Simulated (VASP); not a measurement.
# Mg2NCl (R-3m) in VASP: further runs

Runs on Mg2NCl. Level: LDA. Tasks: single point.

All numbers are computed with VASP 6.6.1; they aren't measurements. Logs are shortened: lines on timing, memory, paths and dates and some standing lists are left out, and cuts for length are marked.

## 1. The cell of the first run

Symmetry: R-3m, No. 166, trigonal system. Conventional cell: a = 3.321 Å, b = 3.321 Å, c = 18.909 Å, α = 90.00°, β = 90.00°, γ = 120.00°. Mg (site symmetry 3m) has 3 N at 2.19 Å and 3 Cl at 2.84 Å and 3 Mg at 2.86 Å within 2.9 Å. Within 2.9 Å of N (site symmetry -3m) lie 6 Mg at 2.19 Å. Within 3.7 Å of Cl (site symmetry -3m) lie 6 Mg at 2.84 Å and 6 Cl at 3.32 Å and 6 N at 3.69 Å.

## 2. Single point, LDA (strain +0.000 along x and y, +0.050 along z)

INCAR reads:

```
SYSTEM = Mg2NCl
PREC = Accurate
ENCUT = 520
EDIFF = 1E-6
ISMEAR = 0
SIGMA = 0.05
LREAL = .False.
LASPH = .True.
NELM = 100
ALGO = Normal
ISIF = 2
LWAVE = .False.
LCHARG = .True.
LELF = .True.
LVHAR = .True.
NBANDS = 16
```

KPOINTS reads:

```
regular mesh
0
Gamma
  9 9 9
  0 0 0
```

POSCAR reads:

```
Mg2NCl
1.0
    1.6606666161      0.9587863178      6.3031258500
   -1.6606666161      0.9587863178      6.3031258500
    0.0000000000     -1.9175726357      6.3031258500
Mg N Cl
2 1 1
Direct
    0.2228150000      0.2228150000      0.2228150000
    0.7771850000      0.7771850000      0.7771850000
    0.5000000000      0.5000000000      0.5000000000
    0.0000000000      0.0000000000      0.0000000000
```

Potentials or basis: VASP PAW LDA potentials, release 64 (Mg, N, Cl).

Run with:

```bash
cat potpaw_LDA.64/Mg/POTCAR potpaw_LDA.64/N/POTCAR potpaw_LDA.64/Cl/POTCAR > POTCAR
mpirun -np 1 vasp_std > vasp.out
```

OUTCAR:

```text
SYSTEM = Mg2NCl
   PREC = Accurate
   ENCUT = 520
   EDIFF = 1E-6
   ISMEAR = 0
   LREAL = .False.
   LASPH = .True.
   NELM = 100
   ISIF = 2

 ion  position               nearest neighbor table
   1  0.223  0.223  0.223-   3 2.19   3 2.19   3 2.19   4 2.84   4 2.84   4 2.84   2 2.86   2 2.86
                             2 2.86
   2  0.777  0.777  0.777-   3 2.19   3 2.19   3 2.19   4 2.84   4 2.84   4 2.84   1 2.86   1 2.86
                             1 2.86
   3  0.500  0.500  0.500-   1 2.19   2 2.19   1 2.19   1 2.19   2 2.19   2 2.19
   4  0.000  0.000  0.000-   2 2.84   2 2.84   1 2.84   1 2.84   2 2.84   1 2.84

  LATTYP: Found a trigonal (rhomboedric) cell.
 ALAT       =     6.5883594539
 COS(alpha) =     0.8729307886

  Lattice vectors:

 A1 = (   1.6606666161,   0.9587863178,   6.3031258500)
 A2 = (  -1.6606666161,   0.9587863178,   6.3031258500)
 A3 = (   0.0000000000,  -1.9175726357,   6.3031258500)

Analysis of symmetry for initial positions (statically):
=====================================================================
 Subroutine PRICEL returns:
 Original cell was already a primitive cell.

 Routine SETGRP: Setting up the symmetry group for a
 trigonal (rhombohedral) supercell.

 Subroutine GETGRP returns: Found 12 space group operations
 (whereof 12 operations were pure point group operations)
 out of a pool of 12 trial point group operations.

The static configuration has the point symmetry D_3d.

Analysis of symmetry for dynamics (positions and initial velocities):
=====================================================================
 Subroutine PRICEL returns:
 Original cell was already a primitive cell.

 Routine SETGRP: Setting up the symmetry group for a
 trigonal (rhombohedral) supercell.

 Subroutine GETGRP returns: Found 12 space group operations
 (whereof 12 operations were pure point group operations)
 out of a pool of 12 trial point group operations.

The dynamic configuration has the point symmetry D_3d.

 Subroutine INISYM returns: Found 12 space group operations
 (whereof 12 operations are pure point group operations),
 and found     1 'primitive' translations

----------------------------------------------------------------------------------------

                                     Primitive cell

  volume of cell :      60.2159

  direct lattice vectors                    reciprocal lattice vectors
     1.660666616  0.958786318  6.303125850     0.301083911  0.173830877  0.052883814
    -1.660666616  0.958786318  6.303125850    -0.301083911  0.173830877  0.052883814
     0.000000000 -1.917572636  6.303125850     0.000000000 -0.347661754  0.052883814
[... 94 lines left out ...]
   ISIF   =      2    stress and relaxation
   ISYM   =      2    0-nonsym 1-usesym 2-fastsym
   POTIM  = 0.5000    time-step for ionic-motion
   TEBEG  =    0.0;   TEEND  =   0.0 temperature during run
   PSTRESS=    0.0 pullay stress
   NELECT =      16.0000    total number of electrons
   NUPDOWN=      -1.0000    fix difference up-down
   EMIN   =  10.00;   EMAX   =-10.00  energy-range for DOS
   EFERMI =   0.00;   METHOD = LEGACY
   ISMEAR =     0;   SIGMA  =   0.05  broadening in eV -4-tet -1-fermi 0-gaus
   EFERMI_NEDOS =   21; number of points for ismear=-14 and -15
   IALGO  =     38    algorithm
   IMIX   =      4    mixing-type and parameters
     AMIX     =   0.40;   BMIX     =  1.00
     AMIX_MAG =   1.60;   BMIX_MAG =  1.00
  volume/ion in A,a.u.               =      15.05       101.59
  Fermi-wavevector in a.u.,A,eV,Ry     =   1.052473  1.988886 15.071167  1.107700
  Thomas-Fermi vector in A             =   2.187557
   LORBIT       =      0    0 simple, 1 ext, 2 COOP (PROOUT), +10 PAW based schemes
   GGA     = CA    functional components
   LHFCALC =     F    Hartree Fock is set to
   AEXX    =    0.0000 exact exchange contribution
   IVDW    =     0    specifies the selected vdW correction
   LEPSILON=     F    determine dielectric tensor
   LRPA    =     F    only Hartree local field effects (RPA)
 non-spin polarized calculation
 Gauss-broadening in eV      SIGMA  =   0.05
  energy-cutoff  :      520.00
  volume of cell :       60.22
 maximum number of plane-waves:      1638
 NGX is ok and might be reduce to    50
   NGX = 25   NGY = 25   NGZ = 25

 number of electron      16.0000000 magnetization

 Free energy of the ion-electron system (eV)
  ---------------------------------------------------
  ext. energy  EPLUGINS =         0.00000000
  ---------------------------------------------------
  free energy    TOTEN  =       -20.07551298 eV

  energy without entropy =      -20.07551298  energy(sigma->0) =      -20.07551298

 E-fermi :   3.7292     XC(G=0): -10.0946

 val. band max:        3.4964543035   @ k =   0.0000   0.0000   0.0000
 cond. band min:       5.0202681000   @ k =   0.0000   0.0000   0.0000
 fundamental gap:      1.5238137965
 Fermi energy:         3.7292348816

 k-point     1 :       0.0000    0.0000    0.0000
  band No.  band energies     occupation
      1     -12.6832      2.00000
      2      -9.0958      2.00000
      3      -2.7038      2.00000
      4       1.4065      2.00000
      5       1.4065      2.00000
      6       2.1037      2.00000
[... 433 lines left out ...]
      3      -2.3536      2.00000
      4      -1.4639      2.00000
      5       0.3747      2.00000
      6       0.6065      2.00000
[... 8 lines left out ...]
     15      12.5503      0.00000
     16      14.8658      0.00000

 [... further k-points ...]

------------------------ aborting loop because EDIFF is reached ----------------------------------------

  FORCE on cell =-STRESS in cart. coord.  units (eV):
  Direction    XX          YY          ZZ          XY          YZ          ZX
  --------------------------------------------------------------------------------------
  -------------------------------------------------------------------------------------
  Total       -2.8091444     -2.8091444     -5.0752101      0.0000000      0.0000000      0.0000000
  in kB      -74.7434503    -74.7434503   -135.0370980      0.0000000      0.0000000      0.0000000
  external PRESSURE =     -94.8413329 kB  Pullay stress =       0.0000000 kB

 VOLUME and BASIS-vectors are now :
 -----------------------------------------------------------------------------
  energy-cutoff  :      520.00
  volume of cell :       60.22
      direct lattice vectors                 reciprocal lattice vectors
     1.660666616  0.958786318  6.303125850     0.301083911  0.173830877  0.052883814
    -1.660666616  0.958786318  6.303125850    -0.301083911  0.173830877  0.052883814
     0.000000000 -1.917572636  6.303125850     0.000000000 -0.347661754  0.052883814

 POSITION                                       TOTAL-FORCE (eV/Angst)
 -----------------------------------------------------------------------------------
      0.00000     -0.00000      4.21329         0.000000      0.000000     -0.588628
      0.00000     -0.00000     14.69608         0.000000     -0.000000      0.588628
      0.00000     -0.00000      9.45469        -0.000000     -0.000000      0.000000
      0.00000      0.00000      0.00000         0.000000      0.000000     -0.000000
 -----------------------------------------------------------------------------------
    total drift:                                0.000000     -0.000000      0.000000

  FREE ENERGIE OF THE ION-ELECTRON SYSTEM (eV)
  ---------------------------------------------------
  free  energy   TOTEN  =       -20.0755129776 eV

  energy  without entropy=      -20.0755129776  energy(sigma->0) =      -20.07551298
```

OSZICAR:

```text
N       E                     dE             d eps       ncg     rms          rms(c)
DAV:   1     0.492169885855E+02    0.49217E+02   -0.63311E+03  2720   0.831E+02
DAV:   2    -0.193906954482E+02   -0.68608E+02   -0.61147E+02  3856   0.152E+02
DAV:   3    -0.237619040849E+02   -0.43712E+01   -0.43506E+01  3440   0.394E+01
DAV:   4    -0.237882100758E+02   -0.26306E-01   -0.26302E-01  3496   0.370E+00
DAV:   5    -0.237884776148E+02   -0.26754E-03   -0.26753E-03  3576   0.366E-01    0.935E+00
DAV:   6    -0.203655029307E+02    0.34230E+01   -0.87783E+00  3240   0.210E+01    0.405E+00
DAV:   7    -0.202198524550E+02    0.14565E+00   -0.58223E-01  3552   0.429E+00    0.270E+00
DAV:   8    -0.200912067590E+02    0.12865E+00   -0.43886E-01  3848   0.426E+00    0.121E+00
DAV:   9    -0.200763048900E+02    0.14902E-01   -0.64197E-02  3112   0.145E+00    0.410E-01
DAV:  10    -0.200757488272E+02    0.55606E-03   -0.29354E-03  3840   0.328E-01    0.963E-02
DAV:  11    -0.200755246038E+02    0.22422E-03   -0.25115E-04  3912   0.142E-01    0.355E-02
DAV:  12    -0.200755170530E+02    0.75508E-05   -0.54625E-05  3024   0.503E-02    0.176E-02
DAV:  13    -0.200755130154E+02    0.40376E-05   -0.84589E-06  3808   0.204E-02    0.683E-03
DAV:  14    -0.200755129776E+02    0.37807E-07   -0.17151E-06  3536   0.758E-03
   1 F= -.20075513E+02 E0= -.20075513E+02  d E =-.962465E-13
```

stdout:

```text
POSCAR found type information on POSCAR MgN Cl
 POSCAR found :  3 types and       4 ions
 scaLAPACK will be used
 LDA part: xc-table for (Slater(with rela. corr.)+CA(PZ))
 , standard interpolation
 POSCAR, INCAR and KPOINTS ok, starting setup
 FFT: planning ... GRIDC
 FFT: planning ... GRID_SOFT
 FFT: planning ... GRID
 WAVECAR not read
 entering main loop
```

Run time: 5.4 min. Hardware: 1 thread of Intel Xeon 6975P-C (Granite Rapids), shared host; peak memory 0.32 GiB.

What came out:

```
Free energy            : -20.0755 eV
Pressure               : -9.5 GPa
Largest force          : 0.589 eV/Å
Band gap on the k mesh : 1.52 eV
```

Forces on the atoms (eV/Å):
```
Mg   0.000  0.000 -0.589
Mg   0.000  0.000  0.589
N    0.000  0.000  0.000
Cl   0.000  0.000  0.000
```

Stress tensor (GPa, compression positive):
```
 -7.47   0.00   0.00
  0.00  -7.47   0.00
  0.00   0.00 -13.50
```

Levels at points of the mesh, in eV from the valence-band top:
| k point | band 5 | band 6 | band 7 | band 8 | band 9 | band 10 | band 11 | band 12 |
| --- | --- | --- | --- | --- | --- | --- | --- | --- |
| (0.00, 0.00, 0.00) | -2.09 | -1.39 | 0.00 | 0.00 | 1.52 | 5.29 | 7.29 | 8.26 |

Caveat: the cell differs from its parent crystal (strain +0.000 along x and y, +0.050 along z); the stress differs along the axes, from -14 to -7 GPa. A k mesh can miss the band edges.

## 3. Single point, LDA (strain +0.050 along x and y, -0.050 along z)

INCAR reads:

```
  ALGO = Normal
  EDIFF = 1E-6
  ENCUT = 520
  GGA = CA
  ISIF = 2
  ISMEAR = 0
  LASPH = T
  LCHARG = F
  LREAL = F
  LWAVE = F
  NBANDS = 16
  NELM = 80
  PREC = Accurate
  SIGMA = 0.05
```

KPOINTS reads:

```
k-points
0
Gamma
  9 9 9
```

POSCAR reads:

```
Mg2NCl
1.0
    1.7436999469      1.0067256337      5.7028281500
   -1.7436999469      1.0067256337      5.7028281500
    0.0000000000     -2.0134512675      5.7028281500
Mg N Cl
2 1 1
Direct
    0.2228150000      0.2228150000      0.2228150000
    0.7771850000      0.7771850000      0.7771850000
    0.5000000000      0.5000000000      0.5000000000
    0.0000000000      0.0000000000      0.0000000000
```

Potentials or basis: VASP PAW LDA potentials, release 64 (Mg, N, Cl).

Run with:

```bash
cat potpaw_LDA.64/Mg/POTCAR potpaw_LDA.64/N/POTCAR potpaw_LDA.64/Cl/POTCAR > POTCAR
mpirun -np 1 vasp_std > vasp.out
```

Run time: 2.3 min. Hardware: 1 thread of Intel Xeon 6975P-C (Granite Rapids), shared host; peak memory 0.31 GiB.

The run converged. Its results:

* Free energy: -19.9094 eV
* Pressure: -10.5 GPa
* Largest force: 0.029 eV/Å
* Band gap on the k mesh: 2.16 eV

Forces in eV/Å, atoms in the order of the input:
```
Mg   0.000  0.000 -0.029
Mg   0.000  0.000  0.029
N    0.000  0.000  0.000
Cl   0.000  0.000  0.000
```

Stress tensor (GPa, compression positive):
```
-15.23   0.00   0.00
  0.00 -15.23   0.00
  0.00   0.00  -0.93
```

Levels at points of the mesh, in eV from the valence-band top:
| k point | band 4 | band 5 | band 6 | band 7 | band 8 | band 9 | band 10 | band 11 | band 12 | band 13 |
| --- | --- | --- | --- | --- | --- | --- | --- | --- | --- | --- |
| (0.00, 0.00, 0.00) | -2.54 | -2.54 | -0.20 | 0.00 | 0.00 | 2.16 | 4.56 | 8.49 | 8.49 | 8.54 |

Caveat: the cell differs from its parent crystal (strain +0.050 along x and y, -0.050 along z); the stress differs along the axes, from -15 to -1 GPa. A k mesh can miss the band edges.

[end of part 1 of 2]
